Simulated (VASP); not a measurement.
# MgS (Imm2) in VASP: a series of runs

The runs below take MgS through single point, with PBEsol.

Program: VASP 6.6.1. These are calculated values, not measurements. Logs are shortened: lines on timing, memory, paths and dates and some standing lists are left out, and cuts for length are marked.

### 1 The cell of the first run

Symmetry: Imm2, No. 44, orthorhombic system. The conventional cell has a = 3.893 Å, b = 4.119 Å, c = 5.825 Å, α = 90.00°, β = 90.00°, γ = 90.00°. Within 3.3 Å of Mg (site symmetry mm2) lie 4 S at 2.46 to 2.49 Å. S (site symmetry mm2) has 4 Mg at 2.46 to 2.49 Å within 3.3 Å.

### 2 Single point, PBEsol

The input, INCAR:

```
SYSTEM = MgS
ALGO = Normal
EDIFF = 1E-6
ENCUT = 600
GGA = PS
GGA_COMPAT = .False.
ISIF = 2
ISMEAR = 0
LASPH = .True.
LCHARG = .False.
LREAL = .False.
LWAVE = .False.
NBANDS = 16
NELM = 120
PREC = Accurate
SIGMA = 0.02
```

The input, KPOINTS:

```
k-points
0
Gamma
  6 4 6
  0 0 0
```

The input, POSCAR:

```
MgS
1.0
    4.1189889947      0.0000000000      0.0000000000
    0.0000000000      5.8251301025      0.0000000000
    0.0000000000      0.0000000000      3.8927263098
Mg S
2 2
Direct
    0.0000000000      0.0047753583      0.0000000000
    0.5000000000      0.5047753583      0.5000000000
    0.5000000000      0.2452246417      0.0000000000
    0.0000000000      0.7452246417      0.5000000000
```

Potentials or basis: VASP PAW PBE potentials, release 64 (Mg, S).

Command:

```sh
$ cat potpaw_PBE.64/Mg/POTCAR potpaw_PBE.64/S/POTCAR > POTCAR
$ mpirun -np 1 vasp_std > vasp.out
```

OUTCAR:

```text
SYSTEM = MgS
   EDIFF = 1E-6
   ENCUT = 600
   GGA = PS
   ISIF = 2
   ISMEAR = 0
   LASPH = .True.
   LREAL = .False.
   NELM = 120
   PREC = Accurate

 ion  position               nearest neighbor table
   1  0.000  0.005  0.000-   4 2.46   4 2.46   3 2.49   3 2.49
   2  0.500  0.505  0.500-   3 2.46   3 2.46   4 2.49   4 2.49
   3  0.500  0.245  0.000-   2 2.46   2 2.46   1 2.49   1 2.49
   4  0.000  0.745  0.500-   1 2.46   1 2.46   2 2.49   2 2.49

  LATTYP: Found a simple orthorhombic cell.
 ALAT       =     3.8927263098
 B/A-ratio  =     1.0581244780
 C/A-ratio  =     1.4964139883

  Lattice vectors:

 A1 = (   0.0000000000,   0.0000000000,   3.8927263098)
 A2 = (   4.1189889947,   0.0000000000,   0.0000000000)
 A3 = (   0.0000000000,   5.8251301025,   0.0000000000)

Analysis of symmetry for initial positions (statically):
=====================================================================
 Subroutine PRICEL returns following result:

  LATTYP: Found a body centered orthorhombic cell.
 ALAT       =     3.8927263098
 B/A-ratio  =     1.0581244780
 C/A-ratio  =     1.4964139883

  Lattice vectors:

 A1 = (  -2.0594944973,  -2.9125650513,  -1.9463631549)
 A2 = (   2.0594944973,  -2.9125650512,   1.9463631549)
 A3 = (  -2.0594944973,   2.9125650512,   1.9463631549)

   2 primitive cells build up your supercell.

 Routine SETGRP: Setting up the symmetry group for a
 simple orthorhombic supercell.

 Subroutine GETGRP returns: Found  4 space group operations
 (whereof  4 operations were pure point group operations)
 out of a pool of  8 trial point group operations.

The static configuration has the point symmetry C_2v.

Analysis of symmetry for dynamics (positions and initial velocities):
=====================================================================
 Subroutine PRICEL returns following result:

  LATTYP: Found a body centered orthorhombic cell.
 ALAT       =     3.8927263098
 B/A-ratio  =     1.0581244780
 C/A-ratio  =     1.4964139883

  Lattice vectors:

 A1 = (  -2.0594944973,  -2.9125650513,  -1.9463631549)
 A2 = (   2.0594944973,  -2.9125650512,   1.9463631549)
 A3 = (  -2.0594944973,   2.9125650512,   1.9463631549)

   2 primitive cells build up your supercell.

 Routine SETGRP: Setting up the symmetry group for a
 simple orthorhombic supercell.

 Subroutine GETGRP returns: Found  4 space group operations
 (whereof  4 operations were pure point group operations)
 out of a pool of  8 trial point group operations.

The dynamic configuration has the point symmetry C_2v.

 Subroutine INISYM returns: Found  4 space group operations
 (whereof  4 operations are pure point group operations),
 and found     2 'primitive' translations

----------------------------------------------------------------------------------------

                                     Primitive cell

  volume of cell :      46.7004

  direct lattice vectors                    reciprocal lattice vectors
    -2.059494497 -2.912565051 -1.946363155    -0.242778022 -0.171669985  0.000000000
     2.059494497 -2.912565051  1.946363155     0.000000000 -0.171669985  0.256889368
    -2.059494497  2.912565051  1.946363155    -0.242778022  0.000000000  0.256889368

  length of vectors
     4.063604594  4.063604594  4.063604594     0.297341137  0.308970437  0.353459071

  position of ions in fractional coordinates (direct lattice)
     0.995224642  0.995224642  0.000000000
     0.254775358  0.754775358  0.500000000

  ion indices of the primitive-cell ions
   primitive index   ion index
                 1           1
                 2           3

----------------------------------------------------------------------------------------

 KPOINTS: k-points

Automatic generation of k-mesh.
 Grid dimensions read from file:
 generate k-points for:    6    4    6

 Generating k-lattice:

  Cartesian coordinates                     Fractional coordinates (reciprocal lattice)
     0.040463004  0.000000000  0.000000000     0.166666667  0.000000000  0.000000000
     0.000000000  0.042917496  0.000000000     0.000000000  0.250000000  0.000000000
     0.000000000  0.000000000  0.042814895     0.000000000  0.000000000  0.166666667

  Length of vectors
     0.040463004  0.042917496  0.042814895

  Shift w.r.t. Gamma in fractional coordinates (k-lattice)
     0.000000000  0.000000000  0.000000000

 Subroutine IBZKPT returns following result:
 ===========================================

 Found     48 irreducible k-points:

 Following reciprocal coordinates:
            Coordinates               Weight
  0.000000  0.000000  0.000000      1.000000
  0.166667  0.000000  0.000000      2.000000
  0.333333  0.000000  0.000000      2.000000
  0.500000  0.000000  0.000000      1.000000
  0.000000  0.250000  0.000000      2.000000
  0.166667  0.250000  0.000000      4.000000
[... 16 lines left out ...]
  0.333333  0.500000  0.166667      4.000000
  0.500000  0.500000  0.166667      2.000000
 [... further k-points ...]
   k-points           NKPTS =     48   k-points in BZ     NKDIM =     48   number of bands    NBANDS=     16
   number of dos      NEDOS =    301   number of ions     NIONS =      4
   total plane-waves  NPLWV =  55296
   dimension x,y,z NGX =    36 NGY =   48 NGZ =   32
   dimension x,y,z NGXF=    72 NGYF=   96 NGZF=   64
   ions per type =               2   2
   NGX,Y,Z   is equivalent  to a cutoff of  14.53, 13.70, 13.67 a.u.
   NGXF,Y,Z  is equivalent  to a cutoff of  29.06, 27.40, 27.33 a.u.
 SYSTEM =  MgS
   PREC   = accura    normal or accurate (medium, high low for compatibility)
   ISTART =      0    job   : 0-new  1-cont  2-samecut
   ICHARG =      2    charge: 1-file 2-atom 10-const
   ISPIN  =      1    spin polarized calculation?
   LNONCOLLINEAR =      F non collinear calculations
   LSORBIT =      F    spin-orbit coupling
   LASPH  =      T    aspherical Exc in radial PAW
   ENCUT  =  600.0 eV  44.10 Ry    6.64 a.u.   8.23 11.63  7.77*2*pi/ulx,y,z
   NELM   =    120;   NELMIN=  2; NELMDL= -5     # of ELM steps
   EDIFF  = 0.1E-05   stopping-criterion for ELM
   LREAL  =      F    real-space projection
   EDIFFG = 0.1E-04   stopping-criterion for IOM
   NSW    =      0    number of steps for IOM
   IBRION =     -1    ionic relax: 0-MD 1-quasi-New 2-CG
   NFREE  =      0    steps in history (QN), initial steepest desc. (CG)
   ISIF   =      2    stress and relaxation
   ISYM   =      2    0-nonsym 1-usesym 2-fastsym
   POTIM  = 0.5000    time-step for ionic-motion
   TEBEG  =    0.0;   TEEND  =   0.0 temperature during run
   PSTRESS=    0.0 pullay stress
   NELECT =      16.0000    total number of electrons
   NUPDOWN=      -1.0000    fix difference up-down
   EMIN   =  10.00;   EMAX   =-10.00  energy-range for DOS
   EFERMI =   0.00;   METHOD = LEGACY
   ISMEAR =     0;   SIGMA  =   0.02  broadening in eV -4-tet -1-fermi 0-gaus
   EFERMI_NEDOS =   21; number of points for ismear=-14 and -15
   IALGO  =     38    algorithm
   IMIX   =      4    mixing-type and parameters
     AMIX     =   0.40;   BMIX     =  1.00
     AMIX_MAG =   1.60;   BMIX_MAG =  1.00
  volume/ion in A,a.u.               =      23.35       157.57
  Fermi-wavevector in a.u.,A,eV,Ry     =   0.909211  1.718160 11.247460  0.826665
  Thomas-Fermi vector in A             =   2.033229
   LORBIT       =      0    0 simple, 1 ext, 2 COOP (PROOUT), +10 PAW based schemes
   GGA     = PS    functional components
   LHFCALC =     F    Hartree Fock is set to
   AEXX    =    0.0000 exact exchange contribution
   IVDW    =     0    specifies the selected vdW correction
   LEPSILON=     F    determine dielectric tensor
   LRPA    =     F    only Hartree local field effects (RPA)
 non-spin polarized calculation
 Gauss-broadening in eV      SIGMA  =   0.02
  energy-cutoff  :      600.00
  volume of cell :       93.40
 maximum number of plane-waves:      3142
 NGX is ok and might be reduce to    36

 number of electron      16.0000000 magnetization

 Free energy of the ion-electron system (eV)
  ---------------------------------------------------
  ext. energy  EPLUGINS =         0.00000000
  ---------------------------------------------------
  free energy    TOTEN  =       -17.78456451 eV

  energy without entropy =      -17.78456451  energy(sigma->0) =      -17.78456451

 E-fermi :   1.1372     XC(G=0):  -8.4686

 val. band max:        1.0351810647   @ k =   0.0000   0.0000   0.0000
 cond. band min:       3.9504331573   @ k =   0.0000   0.0000   0.0000
 fundamental gap:      2.9152520926
 Fermi energy:         1.1371975151

 k-point     1 :       0.0000    0.0000    0.0000
  band No.  band energies     occupation
      1     -10.3425      2.00000
      2      -9.5132      2.00000
      3      -2.0274      2.00000
      4      -0.3230      2.00000
      5       0.1549      2.00000
      6       0.7050      2.00000
[... 8 lines left out ...]
     15      11.3041      0.00000
     16      11.3624      0.00000

 k-point     2 :       0.1667    0.0000    0.0000
  band No.  band energies     occupation
      1     -10.2502      2.00000
      2      -9.5179      2.00000
      3      -1.8776      2.00000
      4      -0.7659      2.00000
      5       0.0027      2.00000
      6       0.2422      2.00000
[... 8 lines left out ...]
     15      10.6126      0.00000
     16      11.0242      0.00000

 k-point     3 :       0.3333    0.0000    0.0000
  band No.  band energies     occupation
      1     -10.0143      2.00000
      2      -9.5737      2.00000
      3      -1.6248      2.00000
      4      -1.1917      2.00000
      5      -1.0261      2.00000
      6       0.0588      2.00000
[... 8 lines left out ...]
     15       9.5574      0.00000
     16      10.3955      0.00000
[... 362 lines left out ...]
 k-point    23 :       0.3333    0.5000    0.1667
  band No.  band energies     occupation
      1      -9.7242      2.00000
      2      -9.7242      2.00000
      3      -1.8613      2.00000
      4      -1.8613      2.00000
      5      -0.0915      2.00000
      6      -0.0915      2.00000
[... 8 lines left out ...]
     15       9.0792      0.00000
     16       9.0792      0.00000

 k-point    24 :       0.5000    0.5000    0.1667
  band No.  band energies     occupation
      1      -9.6669      2.00000
      2      -9.6669      2.00000
      3      -2.1302      2.00000
      4      -2.1302      2.00000
      5       0.1285      2.00000
      6       0.1285      2.00000
[... 8 lines left out ...]
     15       9.5351      0.00000
     16       9.5351      0.00000

 [... further k-points ...]

------------------------ aborting loop because EDIFF is reached ----------------------------------------

  FORCE on cell =-STRESS in cart. coord.  units (eV):
  Direction    XX          YY          ZZ          XY          YZ          ZX
  --------------------------------------------------------------------------------------
  -------------------------------------------------------------------------------------
  Total       -2.0074525     -1.4690491     -0.0319376      0.0000000      0.0000000      0.0000000
  in kB      -34.4354473    -25.1997813     -0.5478508      0.0000000      0.0000000      0.0000000
  external PRESSURE =     -20.0610264 kB  Pullay stress =       0.0000000 kB

 VOLUME and BASIS-vectors are now :
 -----------------------------------------------------------------------------
  energy-cutoff  :      600.00
  volume of cell :       93.40
      direct lattice vectors                 reciprocal lattice vectors
     4.118988995  0.000000000  0.000000000     0.242778022  0.000000000  0.000000000
     0.000000000  5.825130103  0.000000000     0.000000000  0.171669985  0.000000000
     0.000000000  0.000000000  3.892726310     0.000000000  0.000000000  0.256889368

 POSITION                                       TOTAL-FORCE (eV/Angst)
 -----------------------------------------------------------------------------------
      0.00000      0.02782      0.00000        -0.000000      0.000082     -0.000000
      2.05949      2.94038      1.94636        -0.000000      0.000082     -0.000000
      2.05949      1.42847      0.00000        -0.000000     -0.000082      0.000000
      0.00000      4.34103      1.94636         0.000000     -0.000082      0.000000
 -----------------------------------------------------------------------------------
    total drift:                                0.000000     -0.000501      0.000000

  FREE ENERGIE OF THE ION-ELECTRON SYSTEM (eV)
  ---------------------------------------------------
  free  energy   TOTEN  =       -17.7845645052 eV

  energy  without entropy=      -17.7845645052  energy(sigma->0) =      -17.78456451
```

Wall time 1.8 min (1 thread of Intel Xeon 8481C, shared host); peak memory 0.27 GiB.

Results:

```
Free energy            : -17.7846 eV
Pressure               : -2.0 GPa
Band gap on the k mesh : 2.92 eV
```

Stress tensor (GPa, compression positive):
```
-3.44  0.00  0.00
 0.00 -2.52  0.00
 0.00  0.00 -0.05
```

Levels at points of the mesh, in eV from the valence-band top:
| k point | band 6 | band 7 | band 8 | band 9 | band 10 | band 11 |
| --- | --- | --- | --- | --- | --- | --- |
| (0.00, 0.00, 0.00) | -0.33 | -0.26 | 0.00 | 2.92 | 3.51 | 5.50 |
| (0.50, 0.00, 0.00) | -1.68 | -0.30 | -0.30 | 6.29 | 6.29 | 6.37 |
| (0.00, 0.50, 0.00) | -0.90 | -0.48 | -0.48 | 4.63 | 4.63 | 6.29 |
| (0.50, 0.50, 0.00) | -0.58 | -0.28 | -0.28 | 4.76 | 4.76 | 7.20 |
| (0.00, 0.00, 0.50) | -1.58 | -0.61 | -0.61 | 5.89 | 5.89 | 6.32 |
| (0.50, 0.00, 0.50) | -1.26 | -1.25 | -1.25 | 3.50 | 3.50 | 5.24 |
| (0.00, 0.50, 0.50) | -0.61 | -0.60 | -0.60 | 4.57 | 4.57 | 7.13 |
| (0.50, 0.50, 0.50) | -1.99 | -1.51 | -1.51 | 5.04 | 5.04 | 7.38 |

Caveat: the PAW data sets were made with another functional, which shifts forces and pressure a little.

### 3 Single point, PBEsol

The input, INCAR:

```
ALGO     = Normal         # electronic algorithm
EDIFF    = 1E-6           # SCF threshold, eV
ENCUT    = 600            # plane-wave cutoff, eV
GGA      = PS             # functional
GGA_COMPAT= False        
ISIF     = 2              # what is computed and relaxed
ISMEAR   = 0              # smearing method
LASPH    = True           # aspherical terms in the spheres
LCHARG   = False          # write CHGCAR
LREAL    = False          # projectors in reciprocal space
LWAVE    = False          # write WAVECAR
NBANDS   = 16             # bands
NELM     = 120            # most SCF steps
PREC     = Accurate       # precision mode
SIGMA    = 0.02           # smearing width, eV
```

The input, KPOINTS:

```
k-points
0
Gamma
  6 4 6
```

POSCAR is that of step 2.

Potentials or basis: VASP PAW PBE potentials, release 64 (Mg, S).

Command:

```sh
$ cat potpaw_PBE.64/Mg/POTCAR potpaw_PBE.64/S/POTCAR > POTCAR
$ mpirun -np 1 vasp_std > vasp.out
```

OUTCAR:

```text
EDIFF = 1E-6
   ENCUT = 600
   GGA = PS
   ISIF = 2
   ISMEAR = 0
   LASPH = True
   LREAL = False
   NELM = 120
   PREC = Accurate

 ion  position               nearest neighbor table
   1  0.000  0.005  0.000-   4 2.46   4 2.46   3 2.49   3 2.49
   2  0.500  0.505  0.500-   3 2.46   3 2.46   4 2.49   4 2.49
   3  0.500  0.245  0.000-   2 2.46   2 2.46   1 2.49   1 2.49
   4  0.000  0.745  0.500-   1 2.46   1 2.46   2 2.49   2 2.49

  LATTYP: Found a simple orthorhombic cell.
 ALAT       =     3.8927263098
 B/A-ratio  =     1.0581244780
 C/A-ratio  =     1.4964139883

  Lattice vectors:

 A1 = (   0.0000000000,   0.0000000000,   3.8927263098)
 A2 = (   4.1189889947,   0.0000000000,   0.0000000000)
 A3 = (   0.0000000000,   5.8251301025,   0.0000000000)

Analysis of symmetry for initial positions (statically):
=====================================================================
 Subroutine PRICEL returns following result:

  LATTYP: Found a body centered orthorhombic cell.
 ALAT       =     3.8927263098
[... 188 lines left out ...]
  ---------------------------------------------------
  free energy    TOTEN  =       -17.78456451 eV

  energy without entropy =      -17.78456451  energy(sigma->0) =      -17.78456451

 E-fermi :   1.1372     XC(G=0):  -8.4686

 val. band max:        1.0351810647   @ k =   0.0000   0.0000   0.0000
 cond. band min:       3.9504331573   @ k =   0.0000   0.0000   0.0000
 fundamental gap:      2.9152520926
 Fermi energy:         1.1371975151

 k-point     1 :       0.0000    0.0000    0.0000
  band No.  band energies     occupation
      1     -10.3425      2.00000
      2      -9.5132      2.00000
      3      -2.0274      2.00000
      4      -0.3230      2.00000
      5       0.1549      2.00000
      6       0.7050      2.00000
[... 433 lines left out ...]
      3      -2.1302      2.00000
      4      -2.1302      2.00000
      5       0.1285      2.00000
      6       0.1285      2.00000
[... 8 lines left out ...]
     15       9.5351      0.00000
     16       9.5351      0.00000

 [... further k-points ...]
[... 5 lines left out ...]
  --------------------------------------------------------------------------------------
  -------------------------------------------------------------------------------------
  Total       -2.0074525     -1.4690491     -0.0319376      0.0000000      0.0000000      0.0000000
  in kB      -34.4354473    -25.1997813     -0.5478508      0.0000000      0.0000000      0.0000000
  external PRESSURE =     -20.0610264 kB  Pullay stress =       0.0000000 kB

 VOLUME and BASIS-vectors are now :
 -----------------------------------------------------------------------------
  energy-cutoff  :      600.00
  volume of cell :       93.40
      direct lattice vectors                 reciprocal lattice vectors
     4.118988995  0.000000000  0.000000000     0.242778022  0.000000000  0.000000000
     0.000000000  5.825130103  0.000000000     0.000000000  0.171669985  0.000000000
     0.000000000  0.000000000  3.892726310     0.000000000  0.000000000  0.256889368

 POSITION                                       TOTAL-FORCE (eV/Angst)
 -----------------------------------------------------------------------------------
      0.00000      0.02782      0.00000        -0.000000      0.000082     -0.000000
      2.05949      2.94038      1.94636        -0.000000      0.000082     -0.000000
      2.05949      1.42847      0.00000        -0.000000     -0.000082      0.000000
      0.00000      4.34103      1.94636         0.000000     -0.000082      0.000000
 -----------------------------------------------------------------------------------
    total drift:                                0.000000     -0.000501      0.000000

  FREE ENERGIE OF THE ION-ELECTRON SYSTEM (eV)
  ---------------------------------------------------
  free  energy   TOTEN  =       -17.7845645052 eV

  energy  without entropy=      -17.7845645052  energy(sigma->0) =      -17.78456451
```

stdout:

```text
POSCAR found type information on POSCAR MgS
 POSCAR found :  2 types and       4 ions
 scaLAPACK will be used
 -----------------------------------------------------------------------------
|                                                                             |
|                                                                             |
|     You enforced a specific xc type in the INCAR file but a different       |
|     I HOPE YOU KNOW WHAT YOU ARE DOING!                                     |
|                                                                             |
 -----------------------------------------------------------------------------

 LDA part: xc-table for (Slater+PW92), standard interpolation
 POSCAR, INCAR and KPOINTS ok, starting setup
 FFT: planning ... GRIDC
 FFT: planning ... GRID_SOFT
 FFT: planning ... GRID
 WAVECAR not read
 entering main loop
```

It took 86 s on 1 thread of Intel Xeon (Emerald Rapids), shared host; peak memory 0.27 GiB.

Results:

```yaml
Free_energy: -17.7846 eV
Pressure: -2.0 GPa
Band_gap_on_the_k_mesh: 2.92 eV
```

Stress tensor (GPa, compression positive):
```
-3.44  0.00  0.00
 0.00 -2.52  0.00
 0.00  0.00 -0.05
```

Caveat: the PAW data sets were made with another functional, which shifts forces and pressure a little.
